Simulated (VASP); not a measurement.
Wanted: the native input for a VASP 6.6.1 run.

- Task: relaxation of cell and atoms
- Functional: PBE
- Potentials or basis: VASP PAW PBE potentials, release 64 (Ge_d, P)
- Cutoff: 600 eV
- k mesh: 3 × 3 × 3
- Occupations: gaussian, width 0.2 eV
- Spin: no spin polarisation
- Dipole correction: no
- Further INCAR settings: ALGO = Normal; EDIFF = 1e-06; IBRION = 2; EDIFFG = -0.08; NSW = 36; ISIF = 3

The structure of Ge3P5 lies in POSCAR:

```
Ge3P5
1.0
    5.3200000000      0.0000000000      0.0000000000
    0.0000000000      5.3200000000      0.0000000000
    0.0000000000      0.0000000000      5.3200000000
Ge P
3 5
Direct
    0.0000000000      0.5000000000      0.5000000000
    0.5000000000      0.0000000000      0.5000000000
    0.5000000000      0.5000000000      0.0000000000
    0.5000000000      0.5000000000      0.5000000000
    0.5000000000      0.0000000000      0.0000000000
    0.0000000000      0.0000000000      0.0000000000
    0.0000000000      0.5000000000      0.0000000000
    0.0000000000      0.0000000000      0.5000000000
```

One way to write it, as run:

INCAR

```
PREC = Accurate
ENCUT = 600
EDIFF = 1E-6
ISMEAR = 0
SIGMA = 0.2
LREAL = False
LASPH = True
NELM = 80
ALGO = Normal
ISIF = 3
LWAVE = False
LCHARG = False
GGA = PE
IBRION = 2
NSW = 36
EDIFFG = -0.08
```

KPOINTS

```
Automatic mesh
0
Gamma
  3 3 3
```

Potentials or basis: VASP PAW PBE potentials, release 64 (Ge_d, P).

Launch:

```sh
$ cat potpaw_PBE.64/Ge_d/POTCAR potpaw_PBE.64/P/POTCAR > POTCAR
$ mpirun -np 1 vasp_std > vasp.out
```

Results of the run:

* Relaxed volume: 17.03 Å³/atom
* Relaxed cell: a = 5.146 Å, b = 5.146 Å, c = 5.146 Å, α = 90.00°, β = 90.00°, γ = 90.00°
* Space group after relaxing (to 0.1 Å): Pm-3m (No. 221)
* Energy gained by relaxing: 44.8 meV/atom
* Ionic steps: 3
* Pressure after relaxing: 0.1 GPa
* Band gap on the k mesh: zero (an odd number of electrons rules out a gap without spin polarisation)

Caveat: the k points lie up to 0.41 Å⁻¹ apart in the final cell, too coarse for converged energies and pressures of a metal; an odd number of electrons without spin polarisation forces a metal; a magnetic or distorted state may lie lower.

It took 51 s on 1 thread of Intel(R) Xeon(R) 6975P-C (Granite Rapids), with other jobs on the host, peak memory 0.34 GiB.
